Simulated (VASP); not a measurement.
# VN2 (I4/mcm) in VASP: notebook

The runs below take VN2 through single point, with PBE.

Everything below comes from runs of VASP 6.6.1. Logs are shortened: lines on timing, memory, paths and dates and some standing lists are left out, and cuts for length are marked.

## (1) The cell of the first run

The structure is tetragonal, space group I4/mcm (No. 140). Conventional cell: a = 4.301 Å, b = 4.301 Å, c = 4.983 Å, α = 90.00°, β = 90.00°, γ = 90.00°. V (site symmetry 422) has 8 N at 2.13 Å and 2 V at 2.49 Å within 2.8 Å. N (site symmetry m2m) has 1 N at 1.40 Å within 1.9 Å.

## (2) Single point, PBE

INCAR

```
SYSTEM = VN2
  ALGO = Normal
  EDIFF = 1E-7
  ENCUT = 520
  GGA = PE
  ISIF = 2
  ISMEAR = 0
  LASPH = .True.
  LCHARG = .False.
  LREAL = .False.
  LWAVE = .False.
  NBANDS = 32
  NELM = 100
  PREC = Accurate
  SIGMA = 0.1
```

KPOINTS

```
k-points
0
Gamma
  1 1 1
  0 0 0
```

POSCAR

```
VN2
1.0
   -2.1507500000      2.1507500000      2.4913500000
    2.1507500000     -2.1507500000      2.4913500000
    2.1507500000      2.1507500000     -2.4913500000
V N
2 4
Direct
    0.2500000000      0.2500000000      0.0000000000
    0.7500000000      0.7500000000      0.0000000000
    0.1151000000      0.6151000000      0.7302000000
    0.6151000000      0.8849000000      0.5000000000
    0.8849000000      0.3849000000      0.2698000000
    0.3849000000      0.1151000000      0.5000000000
```

Potentials or basis: VASP PAW PBE potentials, release 64 (V_sv, N).

Run with:

```bash
cat potpaw_PBE.64/V_sv/POTCAR potpaw_PBE.64/N/POTCAR > POTCAR
mpirun -np 1 vasp_gam > vasp.out
```

OUTCAR:

```text
SYSTEM = VN2
   EDIFF = 1E-7
   ENCUT = 520
   GGA = PE
   ISIF = 2
   ISMEAR = 0
   LASPH = .True.
   LREAL = .False.
   NELM = 100
   PREC = Accurate

 ion  position               nearest neighbor table
   1  0.250  0.250  0.000-   5 2.13   3 2.13   4 2.13   6 2.13   6 2.13   3 2.13   4 2.13   5 2.13
                             2 2.49   2 2.49
   2  0.750  0.750  0.000-   5 2.13   3 2.13   4 2.13   6 2.13   4 2.13   6 2.13   3 2.13   5 2.13
                             1 2.49   1 2.49
   3  0.115  0.615  0.730-   5 1.40   1 2.13   1 2.13   2 2.13   2 2.13
   4  0.615  0.885  0.500-   6 1.40   2 2.13   1 2.13   2 2.13   1 2.13
   5  0.885  0.385  0.270-   3 1.40   2 2.13   1 2.13   2 2.13   1 2.13
   6  0.385  0.115  0.500-   4 1.40   1 2.13   2 2.13   1 2.13   2 2.13

  LATTYP: Found a body centered tetragonal cell.
 ALAT       =     4.3015000000
 C/A-ratio  =     1.1583633616

  Lattice vectors:

 A1 = (  -2.1507500000,   2.1507500000,   2.4913500000)
 A2 = (   2.1507500000,  -2.1507500000,   2.4913500000)
 A3 = (   2.1507500000,   2.1507500000,  -2.4913500000)

Analysis of symmetry for initial positions (statically):
=====================================================================
 Subroutine PRICEL returns:
 Original cell was already a primitive cell.

 Routine SETGRP: Setting up the symmetry group for a
 body centered tetragonal supercell.

 Subroutine GETGRP returns: Found 16 space group operations
 (whereof  8 operations were pure point group operations)
 out of a pool of 16 trial point group operations.

The static configuration has the point symmetry C_4h.
 The point group associated with its full space group is D_4h.

Analysis of symmetry for dynamics (positions and initial velocities):
=====================================================================
 Subroutine PRICEL returns:
 Original cell was already a primitive cell.

 Routine SETGRP: Setting up the symmetry group for a
 body centered tetragonal supercell.

 Subroutine GETGRP returns: Found 16 space group operations
 (whereof  8 operations were pure point group operations)
 out of a pool of 16 trial point group operations.

The dynamic configuration has the point symmetry C_4h.
 The point group associated with its full space group is D_4h.

 Subroutine INISYM returns: Found 16 space group operations
 (whereof  8 operations are pure point group operations),
 and found     1 'primitive' translations

----------------------------------------------------------------------------------------
[... 81 lines left out ...]
   IBRION =     -1    ionic relax: 0-MD 1-quasi-New 2-CG
   NFREE  =      0    steps in history (QN), initial steepest desc. (CG)
   ISIF   =      2    stress and relaxation
   ISYM   =      2    0-nonsym 1-usesym 2-fastsym
   POTIM  = 0.5000    time-step for ionic-motion
   TEBEG  =    0.0;   TEEND  =   0.0 temperature during run
   PSTRESS=    0.0 pullay stress
   NELECT =      46.0000    total number of electrons
   NUPDOWN=      -1.0000    fix difference up-down
   EMIN   =  10.00;   EMAX   =-10.00  energy-range for DOS
   EFERMI =   0.00;   METHOD = LEGACY
   ISMEAR =     0;   SIGMA  =   0.10  broadening in eV -4-tet -1-fermi 0-gaus
   EFERMI_NEDOS =   21; number of points for ismear=-14 and -15
   IALGO  =     38    algorithm
   IMIX   =      4    mixing-type and parameters
     AMIX     =   0.40;   BMIX     =  1.00
     AMIX_MAG =   1.60;   BMIX_MAG =  1.00
  volume/ion in A,a.u.               =       7.68        51.85
  Fermi-wavevector in a.u.,A,eV,Ry     =   1.635947  3.091492 36.413581  2.676323
  Thomas-Fermi vector in A             =   2.727335
   LORBIT       =      0    0 simple, 1 ext, 2 COOP (PROOUT), +10 PAW based schemes
   GGA     = PE    functional components
   LHFCALC =     F    Hartree Fock is set to
   AEXX    =    0.0000 exact exchange contribution
   IVDW    =     0    specifies the selected vdW correction
   LEPSILON=     F    determine dielectric tensor
   LRPA    =     F    only Hartree local field effects (RPA)
 non-spin polarized calculation
 Gauss-broadening in eV      SIGMA  =   0.10
  energy-cutoff  :      520.00
  volume of cell :       46.10
 maximum number of plane-waves:       629
 NGX is ok and might be reduce to    30
   NGX = 15   NGY = 15   NGZ = 15

 number of electron      46.0000010 magnetization

 Free energy of the ion-electron system (eV)
  ---------------------------------------------------
  ext. energy  EPLUGINS =         0.00000000
  ---------------------------------------------------
  free energy    TOTEN  =       -53.13071709 eV

  energy without entropy =      -53.13071709  energy(sigma->0) =      -53.13071709

 E-fermi :   9.6723     XC(G=0): -13.7274

 val. band max:        8.9792760530   @ k =   0.0000   0.0000   0.0000
 cond. band min:      11.0005376626   @ k =   0.0000   0.0000   0.0000
 fundamental gap:      2.0212616096
 Fermi energy:         9.6723279554

 k-point     1 :       0.0000    0.0000    0.0000
  band No.  band energies     occupation
      1     -55.7444      2.00000
      2     -55.5910      2.00000
      3     -29.8651      2.00000
      4     -29.4360      2.00000
      5     -29.4360      2.00000
      6     -29.4299      2.00000
[... 24 lines left out ...]
     31      12.7857      0.00000
     32      15.4801      0.00000

------------------------ aborting loop because EDIFF is reached ----------------------------------------

  FORCE on cell =-STRESS in cart. coord.  units (eV):
  Direction    XX          YY          ZZ          XY          YZ          ZX
  --------------------------------------------------------------------------------------
  -------------------------------------------------------------------------------------
  Total       -2.2882214     -2.2882214      3.2284752      0.0000000      0.0000000      0.0000000
  in kB      -79.5305574    -79.5305574    112.2104835      0.0000000      0.0000000      0.0000000
  external PRESSURE =     -15.6168771 kB  Pullay stress =       0.0000000 kB

 VOLUME and BASIS-vectors are now :
 -----------------------------------------------------------------------------
  energy-cutoff  :      520.00
  volume of cell :       46.10
      direct lattice vectors                 reciprocal lattice vectors
    -2.150750000  2.150750000  2.491350000     0.000000000  0.232477043  0.200694403
     2.150750000 -2.150750000  2.491350000     0.232477043  0.000000000  0.200694403
     2.150750000  2.150750000 -2.491350000     0.232477043  0.232477043  0.000000000

 POSITION                                       TOTAL-FORCE (eV/Angst)
 -----------------------------------------------------------------------------------
      0.00000      0.00000      1.24568        -0.000000     -0.000000      0.000000
      0.00000      0.00000      3.73703        -0.000000      0.000000      0.000000
      2.64585      0.49510      0.00000         0.198684      0.198684     -0.000000
      1.65565      0.49510      2.49135        -0.198684      0.198684      0.000000
     -0.49510      1.65565      2.49135        -0.198684     -0.198684      0.000000
      0.49510      1.65565      0.00000         0.198684     -0.198684      0.000000
 -----------------------------------------------------------------------------------
    total drift:                                0.000000      0.000000     -0.000000

  FREE ENERGIE OF THE ION-ELECTRON SYSTEM (eV)
  ---------------------------------------------------
  free  energy   TOTEN  =       -53.1307170931 eV

  energy  without entropy=      -53.1307170931  energy(sigma->0) =      -53.13071709
```

It took 4.5 s on 1 thread of Intel Xeon 6975P-C (Granite Rapids), shared host; peak memory 0.15 GiB.

Results:

```yaml
Free_energy: -53.1307 eV
Pressure: -1.6 GPa
Largest_force: 0.281 eV/Å
Band_gap_on_the_k_mesh: 2.02 eV
```

Forces on the atoms (eV/Å):
```
V    0.000  0.000  0.000
V    0.000  0.000  0.000
N    0.199  0.199  0.000
N   -0.199  0.199  0.000
N   -0.199 -0.199  0.000
N    0.199 -0.199  0.000
```

Levels at points of the mesh, in eV from the valence-band top:
```tsv
k point	band 20	band 21	band 22	band 23	band 24	band 25	band 26	band 27
(0.00, 0.00, 0.00)	-0.82	-0.73	0.00	0.00	2.02	2.20	2.20	2.94
```

Caveat: the k points lie up to 2.07 Å⁻¹ apart. As with any semilocal functional, this PBE gap is likely too small.

## (3) Single point, PBE

INCAR

```
SYSTEM = VN2
PREC = Accurate
ENCUT = 520
EDIFF = 1E-6
ISMEAR = 0
SIGMA = 0.1
LREAL = .False.
LASPH = .True.
NELM = 80
ALGO = Normal
ISIF = 2
LWAVE = .False.
LCHARG = .True.
GGA = PE
LELF = .True.
LVHAR = .True.
NBANDS = 32
```

KPOINTS

```
regular mesh
0
Gamma
  2 2 2
  0 0 0
```

POSCAR is that of step 2.

Potentials or basis: VASP PAW PBE potentials, release 64 (V_sv, N).

Run with:

```bash
cat potpaw_PBE.64/V_sv/POTCAR potpaw_PBE.64/N/POTCAR > POTCAR
mpirun -np 1 vasp_std > vasp.out
```

Wall time 6.3 s (1 thread of Intel Xeon 6975P-C (Granite Rapids), shared host); peak memory 0.16 GiB.

It converged, with:

- Free energy: -52.7486 eV
- Pressure: 3.1 GPa
- Largest force: 0.003 eV/Å
- Band gap on the k mesh: zero (band 23 reaches 11.54 eV, above the bottom of band 24 at 11.42 eV)

Forces on the atoms (eV/Å):
```
V    0.000  0.000  0.000
V    0.000  0.000  0.000
N    0.002  0.002  0.000
N   -0.002  0.002  0.000
N   -0.002 -0.002  0.000
N    0.002 -0.002  0.000
```

Stress tensor (GPa, compression positive):
```
-0.79  0.00  0.00
 0.00 -0.79  0.00
 0.00  0.00 10.78
```

Levels at points of the mesh, in eV from the Fermi level:
| k point | band 20 | band 21 | band 22 | band 23 | band 24 | band 25 | band 26 | band 27 |
| --- | --- | --- | --- | --- | --- | --- | --- | --- |
| (0.00, 0.00, 0.00) | -3.02 | -2.63 | -2.62 | -2.62 | 0.80 | 0.85 | 0.85 | 1.37 |
| (0.50, 0.00, 0.00) | -3.42 | -3.18 | -3.18 | 0.06 | 0.06 | 0.74 | 0.74 | 1.07 |
| (0.50, 0.50, 0.00) | -4.63 | -2.76 | -2.67 | -1.41 | 0.02 | 0.72 | 1.10 | 1.88 |
| (0.50, 0.50, 0.50) | -2.18 | -2.18 | -0.27 | -0.25 | -0.06 | -0.03 | 0.08 | 1.87 |

Caveat: the k points lie up to 1.03 Å⁻¹ apart; the run has no spin polarisation. With open d or f shells a metallic result of PBE can be an artefact of self-interaction; +U or a hybrid may open a gap.

## (4) Single point, PBE

INCAR

```
SYSTEM = VN2
  PREC = Accurate
  ENCUT = 520
  EDIFF = 1E-7
  ISMEAR = 0
  SIGMA = 0.1
  LREAL = .FALSE.
  LASPH = .TRUE.
  NELM = 80
  ALGO = Normal
  ISIF = 2
  LWAVE = .FALSE.
  LCHARG = .FALSE.
  GGA = PE
  NBANDS = 32
```

KPOINTS

```
regular mesh
0
G
  4 4 4
  0 0 0
```

POSCAR is that of step 3.

Run with:

```bash
cat potpaw_PBE.64/V_sv/POTCAR potpaw_PBE.64/N/POTCAR > POTCAR
mpirun -np 1 vasp_std > vasp.out
```

It took 13 s on 1 thread of Intel Xeon 6975P-C (Granite Rapids), shared host; peak memory 0.17 GiB.

Results (log left out):

```
Free energy            : -53.3195 eV
Pressure               : -0.2 GPa
Largest force          : 0.425 eV/Å
Band gap on the k mesh : zero (band 23 reaches 11.62 eV, above the bottom of band 24 at 11.36 eV)
```

Forces in eV/Å, atoms in the order of the input:
```
V    0.000  0.000  0.000
V    0.000  0.000  0.000
N   -0.300 -0.300  0.000
N    0.300 -0.300  0.000
N    0.300  0.300  0.000
N   -0.300  0.300  0.000
```

Stress tensor (GPa, compression positive):
```
 0.25  0.00  0.00
 0.00  0.25  0.00
 0.00  0.00 -1.23
```

Levels at points of the mesh, in eV from the Fermi level:
```
           k point  band 21  band 22  band 23  band 24  band 25  band 26
(0.00, 0.00, 0.00)    -2.69    -2.65    -2.65     0.71     0.90     0.90
(0.50, 0.00, 0.00)    -3.21    -3.21     0.14     0.14     0.70     0.70
(0.50, 0.50, 0.00)    -2.82    -2.59    -1.41    -0.04     0.78     1.06
(0.50, 0.50, 0.50)    -2.17    -0.31    -0.19    -0.12    -0.12    -0.03
```

Caveat: the k points lie up to 0.52 Å⁻¹ apart; the run has no spin polarisation.

## (5) Overview

```tsv
k mesh	gap on the mesh (eV)	pressure (GPa)	largest force (eV/Å)
1 × 1 × 1	2.02	-1.6	0.28
2 × 2 × 2	none	3.1	-
4 × 4 × 4	none	-0.2	0.42
```

Alike in all rows: task single point; level PBE; potentials or basis VASP PAW PBE potentials, release 64 (V_sv, N); no spin polarisation; cell as given; cutoff (eV) 520; smearing gaussian 0.1 eV.

Caveats: all runs use coarse meshes; the run has no spin polarisation (some runs).

Total energies depend on the potentials used, so only differences within one code and one set of settings carry meaning.
